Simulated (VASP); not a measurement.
# TaS2 (P-3m1) in VASP: single point with PBE+D3(BJ)

Aim: the single point of TaS2 with PBE+D3(BJ).

Everything below comes from runs of VASP 6.6.1. Logs are shortened: lines on timing, memory, paths and dates and some standing lists are left out, and cuts for length are marked.

## 1. The cell of the first run

The structure is trigonal, space group P-3m1 (No. 164). Conventional cell: a = 3.328 Å, b = 3.328 Å, c = 5.787 Å, α = 90.00°, β = 90.00°, γ = 120.00°. Within 3.4 Å of Ta (site symmetry -3m) lie 6 S at 2.47 Å and 6 Ta at 3.33 Å. Within 3.4 Å of S (site symmetry 3m) lie 3 Ta at 2.47 Å and 9 S at 3.31 to 3.33 Å.

## 2. Single point, PBE+D3(BJ)

Input file POSCAR:

```
TaS2
1.0
    3.3283270082      0.0000000000      0.0000000000
   -1.6641635041      2.8824157412      0.0000000000
    0.0000000000      0.0000000000      5.7868361106
Ta S
1 2
Direct
    0.0000000000      0.0000000000      0.0000000000
    0.3333333333      0.6666666667      0.2669984519
    0.6666666667      0.3333333333      0.7330015481
```

Input file INCAR.step1:

```
SYSTEM = TaS2
  PREC = Accurate
  ENCUT = 400
  EDIFF = 1E-6
  ISMEAR = 0
  SIGMA = 0.1
  LREAL = .FALSE.
  LASPH = .TRUE.
  NELM = 120
  ALGO = Normal
  ISIF = 2
  LWAVE = .FALSE.
  LCHARG = .TRUE.
  LMAXMIX = 4
  GGA = PE
  IVDW = 12
  NBANDS = 18
  GGA_COMPAT = .FALSE.
  NEDOS = 2001
  LORBIT = 11
```

Input file KPOINTS.step1:

```
regular mesh
0
G
  15 15 8
  0 0 0
```

Input file INCAR.step2:

```
SYSTEM = TaS2
  PREC = Accurate
  ENCUT = 400
  EDIFF = 1E-6
  ISMEAR = -5
  SIGMA = 0.1
  LREAL = .FALSE.
  LASPH = .TRUE.
  NELM = 120
  ALGO = Normal
  ISIF = 2
  LWAVE = .FALSE.
  LCHARG = .FALSE.
  LMAXMIX = 4
  GGA = PE
  IVDW = 12
  LORBIT = 11
  NBANDS = 18
  NEDOS = 2001
  ICHARG = 11
  GGA_COMPAT = .FALSE.
```

Input file KPOINTS.step2:

```
regular mesh
0
G
  23 23 12
  0 0 0
```

Potentials or basis: VASP PAW PBE potentials, release 64 (Ta_pv, S).

Started as:

```bash
$ cat potpaw_PBE.64/Ta_pv/POTCAR potpaw_PBE.64/S/POTCAR > POTCAR
$ cp INCAR.step1 INCAR
$ cp KPOINTS.step1 KPOINTS
$ mpirun -np 1 vasp_std > vasp.out
$ cp INCAR.step2 INCAR
$ cp KPOINTS.step2 KPOINTS
$ mpirun -np 1 vasp_std > vasp.out
```

OUTCAR:

```text
SYSTEM = TaS2
   PREC = Accurate
   ENCUT = 400
   EDIFF = 1E-6
   ISMEAR = -5
   LREAL = .FALSE.
   LASPH = .TRUE.
   NELM = 120
   ISIF = 2
   GGA = PE
   IVDW = 12
   LORBIT = 11
   ICHARG = 11
 IVDW          = 12

 ion  position               nearest neighbor table
   1  0.000  0.000  0.000-   2 2.47   3 2.47   2 2.47   3 2.47   3 2.47   2 2.47
   2  0.333  0.667  0.267-   1 2.47   1 2.47   1 2.47
   3  0.667  0.333  0.733-   1 2.47   1 2.47   1 2.47

  LATTYP: Found a hexagonal cell.
 ALAT       =     3.3283270082
 C/A-ratio  =     1.7386621255

  Lattice vectors:

 A1 = (   3.3283270082,   0.0000000000,   0.0000000000)
 A2 = (  -1.6641635041,   2.8824157412,   0.0000000000)
 A3 = (   0.0000000000,   0.0000000000,   5.7868361106)

Analysis of symmetry for initial positions (statically):
=====================================================================
 Subroutine PRICEL returns:
 Original cell was already a primitive cell.

 Routine SETGRP: Setting up the symmetry group for a
 hexagonal supercell.

 Subroutine GETGRP returns: Found 12 space group operations
 (whereof 12 operations were pure point group operations)
 out of a pool of 24 trial point group operations.

The static configuration has the point symmetry D_3d.

Analysis of symmetry for dynamics (positions and initial velocities):
=====================================================================
 Subroutine PRICEL returns:
 Original cell was already a primitive cell.

 Routine SETGRP: Setting up the symmetry group for a
 hexagonal supercell.

 Subroutine GETGRP returns: Found 12 space group operations
 (whereof 12 operations were pure point group operations)
 out of a pool of 24 trial point group operations.

The dynamic configuration has the point symmetry D_3d.

 Subroutine INISYM returns: Found 12 space group operations
 (whereof 12 operations are pure point group operations),
 and found     1 'primitive' translations

----------------------------------------------------------------------------------------

                                     Primitive cell

  volume of cell :      55.5167

  direct lattice vectors                    reciprocal lattice vectors
     3.328327008  0.000000000  0.000000000     0.300451247  0.173465608  0.000000000
    -1.664163504  2.882415741  0.000000000     0.000000000  0.346931217  0.000000000
     0.000000000  0.000000000  5.786836111     0.000000000  0.000000000  0.172806000

  length of vectors
     3.328327008  3.328327008  5.786836111     0.346931217  0.346931217  0.172806000

  position of ions in fractional coordinates (direct lattice)
     0.000000000  0.000000000  0.000000000
     0.333333333  0.666666667  0.266998452
     0.666666667  0.333333333  0.733001548

  ion indices of the primitive-cell ions
   primitive index   ion index
                 1           1
                 2           2
                 3           3

----------------------------------------------------------------------------------------

 KPOINTS: regular mesh

Automatic generation of k-mesh.
 Grid dimensions read from file:
 generate k-points for:   23   23   12

 Generating k-lattice:

  Cartesian coordinates                     Fractional coordinates (reciprocal lattice)
     0.013063098  0.007541983  0.000000000     0.043478261  0.000000000  0.000000000
     0.000000000  0.015083966  0.000000000     0.000000000  0.043478261  0.000000000
     0.000000000  0.000000000  0.014400500     0.000000000  0.000000000  0.083333333

  Length of vectors
     0.015083966  0.015083966  0.014400500

  Shift w.r.t. Gamma in fractional coordinates (k-lattice)
     0.000000000  0.000000000  0.000000000

 TETIRR: Found   9426 inequivalent tetrahedra from    38088

 Subroutine IBZKPT returns following result:
 ===========================================

 Found    612 irreducible k-points:

 Following reciprocal coordinates:
            Coordinates               Weight
  0.000000  0.000000  0.000000      1.000000
  0.043478  0.000000  0.000000      6.000000
  0.086957  0.000000  0.000000      6.000000
  0.130435 -0.000000  0.000000      6.000000
  0.173913  0.000000  0.000000      6.000000
  0.217391  0.000000  0.000000      6.000000
[... 16 lines left out ...]
  0.478261  0.043478  0.000000      6.000000
  0.086957  0.086957  0.000000      6.000000
 [... further k-points ...]
   k-points           NKPTS =    612   k-points in BZ     NKDIM =    612   number of bands    NBANDS=     18
   number of dos      NEDOS =   2001   number of ions     NIONS =      3
   total plane-waves  NPLWV =  23040
   dimension x,y,z NGX =    24 NGY =   24 NGZ =   40
   dimension x,y,z NGXF=    48 NGYF=   48 NGZF=   80
   ions per type =               1   2
   NGX,Y,Z   is equivalent  to a cutoff of  11.99, 11.99, 11.49 a.u.
   NGXF,Y,Z  is equivalent  to a cutoff of  23.98, 23.98, 22.98 a.u.
 SYSTEM =  TaS2
   PREC   = accura    normal or accurate (medium, high low for compatibility)
   ISTART =      0    job   : 0-new  1-cont  2-samecut
   ICHARG =     11    charge: 1-file 2-atom 10-const
   ISPIN  =      1    spin polarized calculation?
   LNONCOLLINEAR =      F non collinear calculations
   LSORBIT =      F    spin-orbit coupling
   LASPH  =      T    aspherical Exc in radial PAW
   ENCUT  =  400.0 eV  29.40 Ry    5.42 a.u.   5.43  5.43  9.44*2*pi/ulx,y,z
   NELM   =    120;   NELMIN=  2; NELMDL=  0     # of ELM steps
   EDIFF  = 0.1E-05   stopping-criterion for ELM
   LREAL  =      F    real-space projection
   EDIFFG = 0.1E-04   stopping-criterion for IOM
   NSW    =      0    number of steps for IOM
   IBRION =     -1    ionic relax: 0-MD 1-quasi-New 2-CG
   NFREE  =      0    steps in history (QN), initial steepest desc. (CG)
   ISIF   =      2    stress and relaxation
   ISYM   =      2    0-nonsym 1-usesym 2-fastsym
   POTIM  = 0.5000    time-step for ionic-motion
   TEBEG  =    0.0;   TEEND  =   0.0 temperature during run
   PSTRESS=    0.0 pullay stress
   NELECT =      23.0000    total number of electrons
   NUPDOWN=      -1.0000    fix difference up-down
   EMIN   =  10.00;   EMAX   =-10.00  energy-range for DOS
   EFERMI =   0.00;   METHOD = LEGACY
   ISMEAR =    -5;   SIGMA  =   0.10  broadening in eV -4-tet -1-fermi 0-gaus
   EFERMI_NEDOS =   21; number of points for ismear=-14 and -15
   IALGO  =     38    algorithm
   IMIX   =      4    mixing-type and parameters
     AMIX     =   0.40;   BMIX     =  1.00
     AMIX_MAG =   1.60;   BMIX_MAG =  1.00
  volume/ion in A,a.u.               =      18.51       124.88
  Fermi-wavevector in a.u.,A,eV,Ry     =   1.220421  2.306260 20.264875  1.489426
  Thomas-Fermi vector in A             =   2.355639
   LORBIT       =     11    0 simple, 1 ext, 2 COOP (PROOUT), +10 PAW based schemes
   GGA     = PE    functional components
   LHFCALC =     F    Hartree Fock is set to
   AEXX    =    0.0000 exact exchange contribution
   IVDW    =    12    specifies the selected vdW correction
   LEPSILON=     F    determine dielectric tensor
   LRPA    =     F    only Hartree local field effects (RPA)
 non-spin polarized calculation
 Fermi weights with tetrahedron method with Bloechl corrections
  energy-cutoff  :      400.00
  volume of cell :       55.52
 maximum number of plane-waves:      1039
 NGX is ok and might be reduce to    24

 number of electron      22.9999999 magnetization

 Free energy of the ion-electron system (eV)
  ---------------------------------------------------
  ext. energy  EPLUGINS =         0.00000000
  ---------------------------------------------------
  free energy    TOTEN  =       -23.07552184 eV

  energy without entropy =      -23.07552184  energy(sigma->0) =      -23.07552184

 E-fermi :   5.9531     XC(G=0): -10.7540

 val. band max:        5.9508113634   @ k =  -0.1304   0.4783   0.0833
 cond. band min:       5.9322818534   @ k =   0.0435   0.0000   0.0000
 fundamental gap:     -0.0185295100
 Fermi energy:         5.9530514812

 k-point     1 :       0.0000    0.0000    0.0000
  band No.  band energies     occupation
      1     -29.3065      2.00000
      2     -29.2802      2.00000
      3     -29.2802      2.00000
      4      -9.1159      2.00000
      5      -7.0597      2.00000
      6      -1.2022      2.00000
[... 10 lines left out ...]
     17      11.2445      0.00000
     18      11.4442      0.00000

 k-point     2 :       0.0435    0.0000    0.0000
  band No.  band energies     occupation
      1     -29.3054      2.00000
      2     -29.2860      2.00000
      3     -29.2815      2.00000
      4      -9.0866      2.00000
      5      -7.0587      2.00000
      6      -1.1648      2.00000
[... 10 lines left out ...]
     17      11.4361      0.00000
     18      11.5732      0.00000

 k-point     3 :       0.0870    0.0000    0.0000
  band No.  band energies     occupation
      1     -29.3033      2.00000
      2     -29.3019      2.00000
      3     -29.2854      2.00000
      4      -9.0000      2.00000
      5      -7.0559      2.00000
      6      -1.0539      2.00000
[... 10 lines left out ...]
     17      11.8726      0.00000
     18      11.9610      0.00000

 k-point     4 :       0.1304   -0.0000    0.0000
  band No.  band energies     occupation
      1     -29.3298      2.00000
      2     -29.2970      2.00000
      3     -29.2916      2.00000
      4      -8.8595      2.00000
      5      -7.0515      2.00000
      6      -0.8738      2.00000
[... 375 lines left out ...]
      4      -7.3110      2.00000
      5      -6.8201      2.00000
      6      -0.8088      2.00000
[... 10 lines left out ...]
     17      11.8721      0.00000
     18      13.0817      0.00000

 k-point    23 :       0.4783    0.0435    0.0000
  band No.  band energies     occupation
      1     -29.5827      2.00000
      2     -29.3549      2.00000
      3     -29.2465      2.00000
      4      -7.2879      2.00000
      5      -6.7883      2.00000
      6      -0.9003      2.00000
[... 10 lines left out ...]
     17      11.7562      0.00000
     18      13.1743      0.00000

 k-point    24 :       0.0870    0.0870    0.0000
  band No.  band energies     occupation
      1     -29.3437      2.00000
      2     -29.2971      2.00000
      3     -29.2934      2.00000
      4      -8.7773      2.00000
      5      -7.0489      2.00000
      6      -0.7675      2.00000
[... 10 lines left out ...]
     17      12.6787      0.00000
     18      12.8342      0.00000

 [... further k-points ...]

------------------------ aborting loop because EDIFF is reached ----------------------------------------

 Edisp (eV)   -1.27771

 E8    (eV) :    -0.5470

  FORCE on cell =-STRESS in cart. coord.  units (eV):
  Direction    XX          YY          ZZ          XY          YZ          ZX
  --------------------------------------------------------------------------------------
  -------------------------------------------------------------------------------------
  Total      -0.00266    -0.00266    -0.01544     0.00000     0.00000     0.00000
  in kB      -0.07671    -0.07671    -0.44547     0.00000     0.00000     0.00000
  external pressure =       -0.20 kB  Pullay stress =        0.00 kB

 VOLUME and BASIS-vectors are now :
 -----------------------------------------------------------------------------
  energy-cutoff  :      400.00
  volume of cell :       55.52
      direct lattice vectors                 reciprocal lattice vectors
     3.328327008  0.000000000  0.000000000     0.300451247  0.173465608  0.000000000
    -1.664163504  2.882415741  0.000000000     0.000000000  0.346931217  0.000000000
     0.000000000  0.000000000  5.786836111     0.000000000  0.000000000  0.172806000

 POSITION                                       TOTAL-FORCE (eV/Angst)
 -----------------------------------------------------------------------------------
      0.00000      0.00000      0.00000         0.000000      0.000000     -0.000000
     -0.00000      1.92161      1.54508        -0.000000      0.000000      0.005230
      1.66416      0.96081      4.24176         0.000000     -0.000000     -0.005230
 -----------------------------------------------------------------------------------
    total drift:                                0.000000     -0.000000      0.000000

  FREE ENERGIE OF THE ION-ELECTRON SYSTEM (eV)
  ---------------------------------------------------
  free  energy   TOTEN  =       -24.3532342319 eV

  energy  without entropy=      -24.3532342319  energy(sigma->0) =      -24.35323423

 total charge

# of ion       s       p       d       tot
------------------------------------------
    1        0.306   6.218   2.289   8.813
    2        1.357   2.377   0.000   3.734
    3        1.357   2.377   0.000   3.734
--------------------------------------------------
tot          3.020  10.973   2.289  16.282
```

Run time: 7.1 min. Hardware: 1 thread of Intel Xeon 8259CL, shared host; peak memory 0.49 GiB.

What came out:

* Valence electrons inside the program's atomic spheres: Ta 8.81; S 3.73
* Dispersion energy per atom: -0.426 eV

Caveat: spin-orbit coupling is left out, which moves the levels of the heavy elements; an odd number of electrons without spin polarisation forces a metal; a magnetic or distorted state may lie lower.
